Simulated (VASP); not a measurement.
# BeSe (gw) (Imm2) in VASP: G0W0 quasiparticle levels with PBEsol

Aim: the G0W0 quasiparticle levels of BeSe (gw) with PBEsol.

Program: VASP 6.6.1. These are calculated values, not measurements. Logs are shortened: lines on timing, memory, paths and dates and some standing lists are left out, and cuts for length are marked.

**1. The cell of the first run**

Symmetry: Imm2, No. 44, orthorhombic system. The conventional cell has a = 3.610 Å, b = 3.663 Å, c = 5.180 Å, α = 90.00°, β = 90.00°, γ = 90.00°. Be (site symmetry mm2) has 4 Se at 2.23 to 2.24 Å within 2.9 Å. Se (site symmetry mm2) has 4 Be at 2.23 to 2.24 Å within 2.9 Å.

**2. G0W0 quasiparticle levels, PBEsol**

The input, POSCAR:

```
BeSe
1.0
   -0.0187454995      2.5712853121      2.5900308117
    2.5712853121     -0.0187454995      2.5900308117
    2.5525398126      2.5525398126      0.0000000000
Be Se
1 1
Direct
   -0.0008068191     -0.0008068191      0.0008068191
    0.2508068191      0.2508068191      0.2491931809
```

The input, INCAR.step1:

```
SYSTEM = BeSe
PREC = Accurate ; ENCUT = 500
EDIFF = 1E-8 ; ISMEAR = 0
SIGMA = 0.01 ; LREAL = .False.
LASPH = .True. ; NELM = 60
ALGO = Normal ; LWAVE = .True.
LCHARG = .False. ; GGA = PS
```

The input, INCAR.step2:

```
SYSTEM = BeSe
PREC = Accurate ; ENCUT = 500
EDIFF = 1E-8 ; ISMEAR = 0
SIGMA = 0.01 ; LREAL = .False.
LASPH = .True. ; NELM = 1
ALGO = Exact ; LWAVE = .True.
LCHARG = .False. ; GGA = PS
NBANDS = 81 ; LOPTICS = .True.
ISTART = 1
```

The input, INCAR.step3:

```
SYSTEM = BeSe
PREC = Accurate ; ENCUT = 500
EDIFF = 1E-8 ; ISMEAR = 0
SIGMA = 0.01 ; LREAL = .False.
LASPH = .True. ; ALGO = EVGW0
LWAVE = .False. ; LCHARG = .False.
GGA = PS ; NELMGW = 1
NBANDS = 81 ; ENCUTGW = 100.0
NOMEGA = 48 ; PRECFOCK = Fast
ISTART = 1 ; NBANDSGW = 12
```

The input, KPOINTS:

```
regular mesh
0
Gamma
  4 4 4
  0 0 0
```

Potentials or basis: VASP PAW PBE potentials, release 64 (Be_GW, Se_GW).

Run with:

```bash
$ cat potpaw_PBE.64/Be_GW/POTCAR potpaw_PBE.64/Se_GW/POTCAR > POTCAR
$ cp INCAR.step1 INCAR
$ mpirun -np 1 vasp_std > vasp.out
$ cp INCAR.step2 INCAR
$ mpirun -np 1 vasp_std > vasp.out
$ cp INCAR.step3 INCAR
$ mpirun -np 1 vasp_std > vasp.out
```

OUTCAR:

```text
SYSTEM = BeSe
   PREC = Accurate
   ENCUT = 500
   EDIFF = 1E-8
   ISMEAR = 0
   LREAL = .False.
   LASPH = .True.
   GGA = PS
   NELMGW = 1
   ENCUTGW = 100.0
   PRECFOCK = Fast
   ISTART = 1

 ion  position               nearest neighbor table
   1  0.999  0.999  0.001-   2 2.23   2 2.23   2 2.24   2 2.24
   2  0.251  0.251  0.249-   1 2.23   1 2.23   1 2.24   1 2.24

  LATTYP: Found a body centered orthorhombic cell.
 ALAT       =     3.6098364215
 B/A-ratio  =     1.0146877235
 C/A-ratio  =     1.4349851402

  Lattice vectors:

 A1 = (   0.0187454995,  -2.5712853121,  -2.5900308117)
 A2 = (  -0.0187454995,   2.5712853121,  -2.5900308117)
 A3 = (   2.5712853121,  -0.0187454995,   2.5900308117)

Analysis of symmetry for initial positions (statically):
=====================================================================
 Subroutine PRICEL returns:
 Original cell was already a primitive cell.

 Routine SETGRP: Setting up the symmetry group for a
 body centered orthorhombic supercell.

 Subroutine GETGRP returns: Found  4 space group operations
 (whereof  4 operations were pure point group operations)
 out of a pool of  8 trial point group operations.

The static configuration has the point symmetry C_2v.

Analysis of symmetry for dynamics (positions and initial velocities):
=====================================================================
 Subroutine PRICEL returns:
 Original cell was already a primitive cell.

 Routine SETGRP: Setting up the symmetry group for a
 body centered orthorhombic supercell.

 Subroutine GETGRP returns: Found  4 space group operations
 (whereof  4 operations were pure point group operations)
 out of a pool of  8 trial point group operations.

The dynamic configuration has the point symmetry C_2v.

 Subroutine INISYM returns: Found  4 space group operations
 (whereof  4 operations are pure point group operations),
 and found     1 'primitive' translations

----------------------------------------------------------------------------------------

                                     Primitive cell

  volume of cell :      34.2462

  direct lattice vectors                    reciprocal lattice vectors
    -0.018745499  2.571285312  2.590030812    -0.193047896  0.193047896  0.193047896
     2.571285312 -0.018745499  2.590030812     0.193047896 -0.193047896  0.193047896
     2.552539813  2.552539813  0.000000000     0.195883331  0.195883331 -0.193047896

  length of vectors
     3.649673842  3.649673842  3.609836421     0.334368765  0.334368765  0.337650779

  position of ions in fractional coordinates (direct lattice)
     0.999193181  0.999193181  0.000806819
     0.250806819  0.250806819  0.249193181

  ion indices of the primitive-cell ions
   primitive index   ion index
                 1           1
                 2           2

----------------------------------------------------------------------------------------

 KPOINTS: regular mesh

Automatic generation of k-mesh.
 Grid dimensions read from file:
 generate k-points for:    4    4    4

 Generating k-lattice:

  Cartesian coordinates                     Fractional coordinates (reciprocal lattice)
    -0.048261974  0.048261974  0.048261974     0.250000000  0.000000000  0.000000000
     0.048261974 -0.048261974  0.048261974     0.000000000  0.250000000  0.000000000
     0.048970833  0.048970833 -0.048261974     0.000000000  0.000000000  0.250000000

  Length of vectors
     0.083592191  0.083592191  0.084412695

  Shift w.r.t. Gamma in fractional coordinates (k-lattice)
     0.000000000  0.000000000  0.000000000

 Subroutine IBZKPT returns following result:
 ===========================================

 Found     18 irreducible k-points:

 Following reciprocal coordinates:
            Coordinates               Weight
  0.000000  0.000000  0.000000      1.000000
  0.250000 -0.000000  0.000000      4.000000
  0.500000 -0.000000  0.000000      2.000000
  0.250000  0.250000  0.000000      2.000000
  0.500000  0.250000  0.000000      4.000000
 -0.250000  0.250000  0.000000      2.000000
[... 10 lines left out ...]
  0.250000  0.250000  0.500000      2.000000
 -0.250000  0.250000  0.500000      2.000000
   k-points           NKPTS =     18   k-points in BZ     NKDIM =     64   number of bands    NBANDS=     81
   number of dos      NEDOS =    301   number of ions     NIONS =      2
   total plane-waves  NPLWV =  21952
   dimension x,y,z NGX =    28 NGY =   28 NGZ =   28
   dimension x,y,z NGXF=    56 NGYF=   56 NGZF=   56
   ions per type =               1   1
   NGX,Y,Z   is equivalent  to a cutoff of  12.75, 12.75, 12.90 a.u.
   NGXF,Y,Z  is equivalent  to a cutoff of  25.51, 25.51, 25.79 a.u.
 SYSTEM =  BeSe
   PREC   = accura    normal or accurate (medium, high low for compatibility)
   ISTART =      1    job   : 0-new  1-cont  2-samecut
   ICHARG =      0    charge: 1-file 2-atom 10-const
   ISPIN  =      1    spin polarized calculation?
   LNONCOLLINEAR =      F non collinear calculations
   LSORBIT =      F    spin-orbit coupling
   LASPH  =      T    aspherical Exc in radial PAW
   ENCUT  =  500.0 eV  36.75 Ry    6.06 a.u.   6.65  6.65  6.58*2*pi/ulx,y,z
   NELM   =     60;   NELMIN=  2; NELMDL=  0     # of ELM steps
   EDIFF  = 0.1E-07   stopping-criterion for ELM
   LREAL  =      F    real-space projection
   EDIFFG = 0.1E-06   stopping-criterion for IOM
   NSW    =      0    number of steps for IOM
   IBRION =     -1    ionic relax: 0-MD 1-quasi-New 2-CG
   NFREE  =      0    steps in history (QN), initial steepest desc. (CG)
   ISIF   =      0    stress and relaxation
   ISYM   =      3    0-nonsym 1-usesym 2-fastsym
   POTIM  = 0.5000    time-step for ionic-motion
   TEBEG  =    0.0;   TEEND  =   0.0 temperature during run
   PSTRESS=    0.0 pullay stress
   NELECT =       8.0000    total number of electrons
   NUPDOWN=      -1.0000    fix difference up-down
   EMIN   =  10.00;   EMAX   =-10.00  energy-range for DOS
   EFERMI =   0.00;   METHOD = LEGACY
   ISMEAR =     0;   SIGMA  =   0.01  broadening in eV -4-tet -1-fermi 0-gaus
   EFERMI_NEDOS =   21; number of points for ismear=-14 and -15
   IALGO  =     38    algorithm
   IMIX   =      4    mixing-type and parameters
     AMIX     =   0.40;   BMIX     =  1.00
     AMIX_MAG =   1.60;   BMIX_MAG =  1.00
  volume/ion in A,a.u.               =      17.12       115.55
  Fermi-wavevector in a.u.,A,eV,Ry     =   1.008248  1.905312 13.831193  1.016564
  Thomas-Fermi vector in A             =   2.141103
   LORBIT       =      0    0 simple, 1 ext, 2 COOP (PROOUT), +10 PAW based schemes
   GGA     = PS    functional components
   LHFCALC =     T    Hartree Fock is set to
   PRECFOCK=fast      Normal, Fast or Accurate (Low or Medium for compatibility)
   ENCUT4O =  -1.0   cutoff for four orbital integrals eV
   NKREDX  =     1    reduce k-point grid by
   NKREDY  =     1    reduce k-point grid by
   NKREDZ  =     1    reduce k-point grid by
   AEXX    =    1.0000 exact exchange contribution
   HFSCREEN=    0.0000 screening length (either q_TF or 0.3 A-1)
   HFSCREENC=   0.0000 screening length for correlation (either q_TF or 0.3 A-1)
   ENCUTFOCK=  -1.0 apply spherical cutoff to Coloumb kernel
   IVDW    =     0    specifies the selected vdW correction
   LEPSILON=     F    determine dielectric tensor
   LRPA    =     F    only Hartree local field effects (RPA)
   LRPAFORCE           =     F    calculate RPA forces
   ENCUTGW             = 100.0    cutoff for response function in eV
   ENCUTGWSOFT         =  80.0    soft cutoff for Coulomb kernel in GW response function in eV
   ENCUTLF             =  -1.0    cutoff for local field effects
   NELMGW              =     1    number of iterations in solving QP/BSE equation
   NELMHF              =     1    number of iterations in the inner HF iteration
   NKREDLFX            =     1    NKREDLFY  =   1   NKREDLFZ  =   1
 non-spin polarized calculation
 Gauss-broadening in eV      SIGMA  =   0.01
  energy-cutoff  :      500.00
  volume of cell :       34.25
 maximum number of plane-waves:       881
 NGX is ok and might be reduce to    28
  NGX = 16; NGY = 16; NGZ = 16
   NGX = 13   NGY = 13   NGZ = 13
 maximum number of plane-waves:        84
 NGX is ok and might be reduce to    14

 QP shifts <psi_nk| G(iteration)W_0 |psi_nk>: iteration 1
 for sc-GW calculations column KS-energies equals QP-energies in previous step
 and V_xc(KS)=  KS-energies - (<T + V_ion + V_H > + <T+V_H+V_ion>^1  + <V_x>^1)

 k-point   1 :       0.0000    0.0000    0.0000
  band No.  KS-energies  QP-energies   sigma(KS)   V_xc(KS)     V^pw_x(r,r')   Z            occupation Imag(sigma)

      1     -10.8798     -11.7262     -13.4078     -12.2547     -20.0596       0.7340       2.0000       1.3909
      2       2.8685       2.1829     -13.4004     -12.5341     -15.0199       0.7914       2.0000       0.0726
      3       2.8834       2.1984     -13.4199     -12.5547     -15.0414       0.7917       2.0000       0.0727
      4       2.9828       2.3012     -13.4428     -12.5822     -15.0605       0.7919       2.0000       0.0720
      5       7.0450       7.7637      -9.2336     -10.1416      -5.0367       0.7916       0.0000      -0.0907
      6       7.7834       8.3722      -9.1174      -9.8671      -4.8559       0.7854       0.0000      -0.0922
      7       7.9027       8.5011      -9.1468      -9.9084      -4.8646       0.7858       0.0000      -0.0924
      8       7.9571       8.5541      -9.1297      -9.8903      -4.8307       0.7849       0.0000      -0.0935
      9      14.7475      14.9529      -8.2336      -8.5067      -2.3888       0.7520       0.0000      -0.3384
     10      15.2859      15.7749      -9.4373     -10.0721      -4.2472       0.7704       0.0000      -0.2548
     11      15.4588      15.9487      -9.4551     -10.0899      -4.2368       0.7717       0.0000      -0.2654
     12      17.1379      17.3939      -7.9710      -8.3020      -2.1482       0.7733       0.0000      -0.5357

 k-point   2 :       0.2500   -0.0000    0.0000
  band No.  KS-energies  QP-energies   sigma(KS)   V_xc(KS)     V^pw_x(r,r')   Z            occupation Imag(sigma)
[... 257 lines left out ...]
      1      -9.0351      -9.5859     -13.9277     -13.1699     -20.1102       0.7269       2.0000       1.0338
      2      -1.4890      -2.4922     -12.4756     -11.1292     -15.4019       0.7451       2.0000       0.1389
      3      -0.9179      -1.8194     -12.1575     -10.9691     -14.6827       0.7587       2.0000       0.1139
      4      -0.4038      -1.2532     -12.0147     -10.9082     -14.2656       0.7676       2.0000       0.0986
      5       8.8540       9.2905      -9.1956      -9.7485      -5.0337       0.7895       0.0000      -0.1003
      6       9.8572      10.5178      -8.9201      -9.7814      -3.9163       0.7669       0.0000      -0.1374
      7      10.1142      10.5948      -8.6792      -9.2938      -4.0648       0.7819       0.0000      -0.1178
      8      10.8130      11.4279     -10.0540     -10.8614      -5.1419       0.7616       0.0000      -0.1502
      9      16.1962      16.8253     -10.0799     -10.9283      -3.9431       0.7415       0.0000      -0.4825
     10      16.4892      17.1365      -9.6053     -10.4672      -3.5649       0.7510       0.0000      -0.4343
     11      18.9965      19.5851      -9.4131     -10.1836      -3.2458       0.7639       0.0000      -0.6037
     12      19.7423      20.2494      -9.2221      -9.8682      -3.0716       0.7849       0.0000      -0.8069
```

Run time: 1.7 min. Hardware: 1 thread of Intel Xeon Platinum 8559C (Emerald Rapids), shared host; peak memory 0.41 GiB.

Results:

```yaml
Band_gap_on_the_k_mesh_mean-field_level: 2.38 eV, indirect (least direct gap 4.06 eV)
Quasiparticle_gap: 3.45 eV
Least_direct_quasiparticle_gap: 5.46 eV
```

Caveat: the k points lie up to 0.53 Å⁻¹ apart; bands, screening cutoff and mesh are small and nothing is extrapolated, so the quasiparticle values aren't converged. A k mesh can miss the band edges.
